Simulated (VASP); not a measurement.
The system is SiO2.

```
CELL_PARAMETERS angstrom
-2.37405 2.37405 3.74400
2.37405 -2.37405 3.74400
2.37405 2.37405 -3.74400
ATOMIC_POSITIONS crystal
Si 0.00000 0.00000 0.00000
Si 0.75000 0.25000 0.50000
O 0.99838 0.62500 0.87338
O 0.37500 0.24838 0.37338
O 0.75162 0.12500 0.12662
O 0.87500 0.00162 0.62662
```

```yaml
Program: VASP 6.6.1
Task: relaxation of cell and atoms
Functional: LDA
Potentials_or_basis: VASP PAW LDA potentials, release 64 (Si, O)
Cutoff: 600 eV
k_mesh: 8 × 8 × 8
Occupations: gaussian, width 0.02 eV
Spin: no spin polarisation
```

At the start: pressure -2.6 GPa; volume 14.07 Å³/atom.

Where does the relaxation end?

Over 22 steps the energy falls by 7.5 meV/atom and the volume is 14.74 Å³/atom (+4.8 %); space group I-42d (No. 122, to 0.1 Å) before and after.

The path:
```tsv
step	energy change (eV)	largest force (eV/Å)	pressure (GPa)	volume (Å³)
1	0.0000	0.2582	-2.61	84.41
2	0.0115	0.2916	4.64	81.63
3	-0.0138	0.0305	0.36	83.21
4	-0.0181	0.0404	0.30	83.35
5	-0.0264	0.0681	0.21	83.73
6	-0.0232	0.1184	-0.05	84.43
7	-0.0283	0.0872	0.11	84.01
8	-0.0312	0.0583	0.37	84.33
9	-0.0369	0.0190	1.09	85.30
10	-0.0372	0.1354	2.19	87.26
11	-0.0384	0.1020	1.83	86.55
12	-0.0388	0.0977	1.77	86.64
13	-0.0401	0.0869	1.58	86.91
14	-0.0422	0.0658	1.19	87.45
15	-0.0444	0.0233	0.42	88.55
16	-0.0446	0.0088	0.17	88.92
17	-0.0446	0.0065	0.13	88.97
18	-0.0446	0.0051	0.12	88.95
19	-0.0448	0.0031	0.09	88.89
20	-0.0449	0.0023	0.03	88.78
21	-0.0451	0.0136	-0.10	88.55
22	-0.0451	0.0037	0.04	88.43
```

Final structure:
```
Si O
1.0
    -2.46440    2.46440    3.64010
     2.46440   -2.46440    3.64010
     2.46440    2.46440   -3.64010
Si O
2 4
Cartesian
  0.0000 0.0000 0.0000
  0.0000 2.4644 1.8201
  1.2322 2.9565 2.7301
  0.4921 1.2322 0.9100
  -1.2322 1.9723 2.7301
  -0.4921 3.6966 0.9100
```

Timing: a run of the LDA cell relaxation behind this (6 atoms in its input) took 18 min of wall time on one MPI rank of Intel Xeon Platinum 8259CL (Skylake/Cascade Lake). Command: `mpirun -np 1 vasp_std > vasp.out`. The host was shared with other jobs.
